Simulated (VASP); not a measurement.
# Sb (Im-3m) in VASP: notebook, part 2 of 2

VASP 6.6.1.

## (3) Single point, PBE

This run uses another cell than the first one, of 27.34 Å³/atom, 2.266 times its volume.

INCAR reads:

```
PREC = Accurate ; ENCUT = 500
EDIFF = 1E-6 ; ISMEAR = 0
SIGMA = 0.1 ; LREAL = F
LASPH = T ; NELM = 120
ALGO = Normal ; ISIF = 2
LWAVE = F ; LCHARG = F
GGA = PE ; NBANDS = 8
GGA_COMPAT = F
```

KPOINTS reads:

```
regular mesh
0
Gamma
  10 10 10
```

POSCAR reads:

```
Sb
1.0
   -1.8977248055      1.8977248055      1.8977248055
    1.8977248055     -1.8977248055      1.8977248055
    1.8977248055      1.8977248055     -1.8977248055
Sb
1
Direct
    0.0000000000      0.0000000000      0.0000000000
```

Potentials or basis: VASP PAW PBE potentials, release 64 (Sb).

Command:

```bash
$ cat potpaw_PBE.64/Sb/POTCAR > POTCAR
$ mpirun -np 1 vasp_std > vasp.out
```

OUTCAR:

```text
PREC = Accurate
   ENCUT = 500
   EDIFF = 1E-6
   ISMEAR = 0
   LREAL = F
   LASPH = T
   NELM = 120
   ISIF = 2
   GGA = PE

 ion  position               nearest neighbor table
   1  0.000  0.000  0.000-

  LATTYP: Found a body centered cubic cell.
 ALAT       =     3.7954496110

  Lattice vectors:

 A1 = (  -1.8977248055,   1.8977248055,   1.8977248055)
 A2 = (   1.8977248055,  -1.8977248055,   1.8977248055)
 A3 = (   1.8977248055,   1.8977248055,  -1.8977248055)

Analysis of symmetry for initial positions (statically):
=====================================================================
 Subroutine PRICEL returns:
 Original cell was already a primitive cell.

 Routine SETGRP: Setting up the symmetry group for a
 body centered cubic supercell.

 Subroutine GETGRP returns: Found 48 space group operations
 (whereof 48 operations were pure point group operations)
 out of a pool of 48 trial point group operations.

The static configuration has the point symmetry O_h .

Analysis of symmetry for dynamics (positions and initial velocities):
=====================================================================
 Subroutine PRICEL returns:
 Original cell was already a primitive cell.

 Routine SETGRP: Setting up the symmetry group for a
 body centered cubic supercell.

 Subroutine GETGRP returns: Found 48 space group operations
 (whereof 48 operations were pure point group operations)
 out of a pool of 48 trial point group operations.

The dynamic configuration has the point symmetry O_h .

 Subroutine INISYM returns: Found 48 space group operations
 (whereof 48 operations are pure point group operations),
 and found     1 'primitive' translations

----------------------------------------------------------------------------------------

                                     Primitive cell

  volume of cell :      27.3376

  direct lattice vectors                    reciprocal lattice vectors
    -1.897724806  1.897724806  1.897724806     0.000000000  0.263473396  0.263473396
     1.897724806 -1.897724806  1.897724806     0.263473396  0.000000000  0.263473396
     1.897724806  1.897724806 -1.897724806     0.263473396  0.263473396  0.000000000

  length of vectors
     3.286955782  3.286955782  3.286955782     0.372607651  0.372607651  0.372607651

  position of ions in fractional coordinates (direct lattice)
     0.000000000  0.000000000  0.000000000

  ion indices of the primitive-cell ions
   primitive index   ion index
                 1           1

----------------------------------------------------------------------------------------

 KPOINTS: regular mesh

Automatic generation of k-mesh.
 Grid dimensions read from file:
 generate k-points for:   10   10   10

 Generating k-lattice:

  Cartesian coordinates                     Fractional coordinates (reciprocal lattice)
     0.000000000  0.026347340  0.026347340     0.100000000  0.000000000  0.000000000
     0.026347340  0.000000000  0.026347340     0.000000000  0.100000000  0.000000000
     0.026347340  0.026347340  0.000000000     0.000000000  0.000000000  0.100000000

  Length of vectors
     0.037260765  0.037260765  0.037260765

  Shift w.r.t. Gamma in fractional coordinates (k-lattice)
     0.000000000  0.000000000  0.000000000

 Subroutine IBZKPT returns following result:
 ===========================================

 Found     47 irreducible k-points:

 Following reciprocal coordinates:
            Coordinates               Weight
  0.000000  0.000000  0.000000      1.000000
  0.100000  0.000000  0.000000     12.000000
  0.200000  0.000000  0.000000     12.000000
  0.300000  0.000000  0.000000     12.000000
  0.400000  0.000000  0.000000     12.000000
  0.500000  0.000000  0.000000      6.000000
[... 16 lines left out ...]
  0.300000  0.300000  0.100000      8.000000
 -0.300000  0.300000  0.100000     24.000000
 [... further k-points ...]
   k-points           NKPTS =     47   k-points in BZ     NKDIM =     47   number of bands    NBANDS=      8
   number of dos      NEDOS =    301   number of ions     NIONS =      1
   total plane-waves  NPLWV =  13824
   dimension x,y,z NGX =    24 NGY =   24 NGZ =   24
   dimension x,y,z NGXF=    48 NGYF=   48 NGZF=   48
   ions per type =               1
   NGX,Y,Z   is equivalent  to a cutoff of  12.14, 12.14, 12.14 a.u.
   NGXF,Y,Z  is equivalent  to a cutoff of  24.28, 24.28, 24.28 a.u.
 SYSTEM =  unknown system
   PREC   = accura    normal or accurate (medium, high low for compatibility)
   ISTART =      0    job   : 0-new  1-cont  2-samecut
   ICHARG =      2    charge: 1-file 2-atom 10-const
   ISPIN  =      1    spin polarized calculation?
   LNONCOLLINEAR =      F non collinear calculations
   LSORBIT =      F    spin-orbit coupling
   LASPH  =      T    aspherical Exc in radial PAW
   ENCUT  =  500.0 eV  36.75 Ry    6.06 a.u.   5.99  5.99  5.99*2*pi/ulx,y,z
   NELM   =    120;   NELMIN=  2; NELMDL= -5     # of ELM steps
   EDIFF  = 0.1E-05   stopping-criterion for ELM
   LREAL  =      F    real-space projection
   EDIFFG = 0.1E-04   stopping-criterion for IOM
   NSW    =      0    number of steps for IOM
   IBRION =     -1    ionic relax: 0-MD 1-quasi-New 2-CG
   NFREE  =      0    steps in history (QN), initial steepest desc. (CG)
   ISIF   =      2    stress and relaxation
   ISYM   =      2    0-nonsym 1-usesym 2-fastsym
   POTIM  = 0.5000    time-step for ionic-motion
   TEBEG  =    0.0;   TEEND  =   0.0 temperature during run
   PSTRESS=    0.0 pullay stress
   NELECT =       5.0000    total number of electrons
   NUPDOWN=      -1.0000    fix difference up-down
   EMIN   =  10.00;   EMAX   =-10.00  energy-range for DOS
   EFERMI =   0.00;   METHOD = LEGACY
   ISMEAR =     0;   SIGMA  =   0.10  broadening in eV -4-tet -1-fermi 0-gaus
   EFERMI_NEDOS =   21; number of points for ismear=-14 and -15
   IALGO  =     38    algorithm
   IMIX   =      4    mixing-type and parameters
     AMIX     =   0.40;   BMIX     =  1.00
     AMIX_MAG =   1.60;   BMIX_MAG =  1.00
  volume/ion in A,a.u.               =      27.34       184.48
  Fermi-wavevector in a.u.,A,eV,Ry     =   0.929276  1.756078 11.749375  0.863555
  Thomas-Fermi vector in A             =   2.055542
   LORBIT       =      0    0 simple, 1 ext, 2 COOP (PROOUT), +10 PAW based schemes
   GGA     = PE    functional components
   LHFCALC =     F    Hartree Fock is set to
   AEXX    =    0.0000 exact exchange contribution
   IVDW    =     0    specifies the selected vdW correction
   LEPSILON=     F    determine dielectric tensor
   LRPA    =     F    only Hartree local field effects (RPA)
 non-spin polarized calculation
 Gauss-broadening in eV      SIGMA  =   0.10
  energy-cutoff  :      500.00
  volume of cell :       27.34
 maximum number of plane-waves:       706
   NGX = 11   NGY = 11   NGZ = 11

 number of electron       5.0000000 magnetization

 Free energy of the ion-electron system (eV)
  ---------------------------------------------------
  ext. energy  EPLUGINS =         0.00000000
  ---------------------------------------------------
  free energy    TOTEN  =        -3.89994357 eV

  energy without entropy =       -3.89404171  energy(sigma->0) =       -3.89699264

 E-fermi :   8.2468     XC(G=0): -10.1610

 val. band max:        8.2419523122   @ k =  -0.3000   0.4000   0.1000
 cond. band min:       8.2539066699   @ k =   0.3000   0.1000   0.1000
 fundamental gap:      0.0119543576
 Fermi energy:         8.2467535894

 k-point     1 :       0.0000    0.0000    0.0000
  band No.  band energies     occupation
      1      -4.4679      2.00000
      2      13.6280      0.00000
      3      13.6280      0.00000
      4      13.6280      0.00000
      5      18.7457      0.00000
      6      18.7457      0.00000
      7      18.7457      0.00000
      8      20.0354      0.00000
[... 243 lines left out ...]
 k-point    24 :      -0.3000    0.3000    0.1000
  band No.  band energies     occupation
      1      -2.4511      2.00000
      2       6.6304      2.00000
      3      10.1870      0.00000
      4      11.5101      0.00000
      5      15.8137      0.00000
      6      16.7490      0.00000
      7      17.9281      0.00000
      8      23.0117      0.00000

 [... further k-points ...]

------------------------ aborting loop because EDIFF is reached ----------------------------------------

  FORCE on cell =-STRESS in cart. coord.  units (eV):
  Direction    XX          YY          ZZ          XY          YZ          ZX
  --------------------------------------------------------------------------------------
  -------------------------------------------------------------------------------------
  Total        0.0402139      0.0402139      0.0402139     -0.0000000     -0.0000000     -0.0000000
  in kB        2.3568237      2.3568237      2.3568237     -0.0000000     -0.0000000     -0.0000000
  external PRESSURE =       2.3568237 kB  Pullay stress =       0.0000000 kB

 VOLUME and BASIS-vectors are now :
 -----------------------------------------------------------------------------
  energy-cutoff  :      500.00
  volume of cell :       27.34
      direct lattice vectors                 reciprocal lattice vectors
    -1.897724806  1.897724806  1.897724806     0.000000000  0.263473396  0.263473396
     1.897724806 -1.897724806  1.897724806     0.263473396  0.000000000  0.263473396
     1.897724806  1.897724806 -1.897724806     0.263473396  0.263473396  0.000000000

 POSITION                                       TOTAL-FORCE (eV/Angst)
 -----------------------------------------------------------------------------------
      0.00000      0.00000      0.00000         0.000000      0.000000      0.000000
 -----------------------------------------------------------------------------------
    total drift:                                0.000000     -0.000000      0.000000

  FREE ENERGIE OF THE ION-ELECTRON SYSTEM (eV)
  ---------------------------------------------------
  free  energy   TOTEN  =        -3.8999435672 eV

  energy  without entropy=       -3.8940417073  energy(sigma->0) =       -3.89699264
```

It took 4.1 s on 1 thread of Intel Xeon 6975P-C, shared host; peak memory 0.14 GiB.

Results:

```yaml
Free_energy: -3.8999 eV
Pressure: 0.2 GPa
```

Caveat: spin-orbit coupling is left out, which moves the levels of the heavy elements.

## (4) Relaxation of cell and atoms, PBE

INCAR reads:

```
SYSTEM = Sb
ALGO = Normal ; EDIFF = 1E-7
EDIFFG = -0.05 ; ENCUT = 500
GGA = PE ; GGA_COMPAT = .False.
IBRION = 2 ; ISIF = 3
ISMEAR = 0 ; LASPH = .True.
LCHARG = .False. ; LREAL = .False.
LWAVE = .False. ; NELM = 120
NELMIN = 4 ; NSW = 80
PREC = Accurate ; SIGMA = 0.1
```

KPOINTS reads:

```
k-points
0
Gamma
  10 10 10
  0 0 0
```

POSCAR reads:

```
Sb
1.0
   -1.4448834284      1.4448834284      1.4448834284
    1.4448834284     -1.4448834284      1.4448834284
    1.4448834284      1.4448834284     -1.4448834284
Sb
1
Direct
    0.0000000000      0.0000000000      0.0000000000
```

Command:

```bash
$ cat potpaw_PBE.64/Sb/POTCAR > POTCAR
$ mpirun -np 1 vasp_std > vasp.out
```

Run time: 20 s. Hardware: 1 thread of Intel Xeon 6975P-C, shared host; peak memory 0.12 GiB.

The run converged. Its results:

```yaml
Free_energy: -3.8984 eV
Relaxed_volume: 27.40 Å³/atom
Relaxed_cell: a = 3.289 Å, b = 3.289 Å, c = 3.289 Å, α = 109.47°, β = 109.47°, γ = 109.47°
Space_group_after_relaxing_to_0.05_Å: Im-3m (No. 229)
Energy_gained_by_relaxing: 7185.8 meV/atom
Ionic_steps: 9
Pressure_after_relaxing: 0.1 GPa
```

The path:
```
step  energy change (eV)  largest force (eV/Å)  pressure (GPa)  volume (Å³)
   1              0.0000                0.0000          330.40        12.07
   2             -3.9601                0.0000           -1.62       128.54
   3             -4.0741                0.0000           -1.99       118.38
   4             -4.2155                0.0000           -2.46       108.14
   5             -6.4147                0.0000           -9.62        43.95
   6             -7.1227                0.0000            7.99        24.67
   7             -7.1477                0.0000           -4.35        30.01
   8             -7.1850                0.0000           -0.76        27.80
   9             -7.1858                0.0000            0.10        27.40
```

Final structure:
```
Sb
1.0
    -1.89911    1.89911    1.89911
     1.89911   -1.89911    1.89911
     1.89911    1.89911   -1.89911
Sb
1
Direct
  0.00000 0.00000 0.00000
```

Levels at points of the mesh, in eV from the Fermi level:
| k point | band 1 | band 2 | band 3 | band 4 | band 5 | band 6 |
| --- | --- | --- | --- | --- | --- | --- |
| (0.00, 0.00, 0.00) | -12.70 | 5.36 | 5.36 | 5.36 | 10.49 | 10.49 |
| (0.50, 0.00, 0.00) | -8.77 | -5.47 | 1.66 | 3.69 | 6.37 | 6.91 |
| (0.50, 0.50, 0.50) | -5.66 | -1.95 | -1.95 | -1.95 | 3.02 | 3.02 |

Caveat: the volume moved by over 15 % at a fixed basis, so the end points are rough; spin-orbit coupling is left out, which moves the levels of the heavy elements.

## (5) Summary

| task | cell | k mesh | gap on the mesh (eV) | pressure (GPa) |
| --- | --- | --- | --- | --- |
| single point | a = 2.503 Å, angles 109.5°, 1 atom | 8 × 8 × 8 | none | 328.7 |
| single point | a = 3.287 Å, angles 109.5°, 1 atom | 10 × 10 × 10 | none | 0.2 |
| relaxation of cell and atoms | relaxed from a = 2.503 Å, angles 109.5°, 1 atom | 10 × 10 × 10 | none | 0.1 |

Alike in all rows: level PBE; potentials or basis VASP PAW PBE potentials, release 64 (Sb); no spin polarisation; cutoff (eV) 500; smearing gaussian 0.1 eV.

Caveats: some runs use coarse meshes; spin-orbit coupling is left out, which moves the levels of the heavy elements; the volume moved by over 15 % at a fixed basis, so the end points are rough (some runs).

Absolute energies hang on the potentials; compare differences alone.
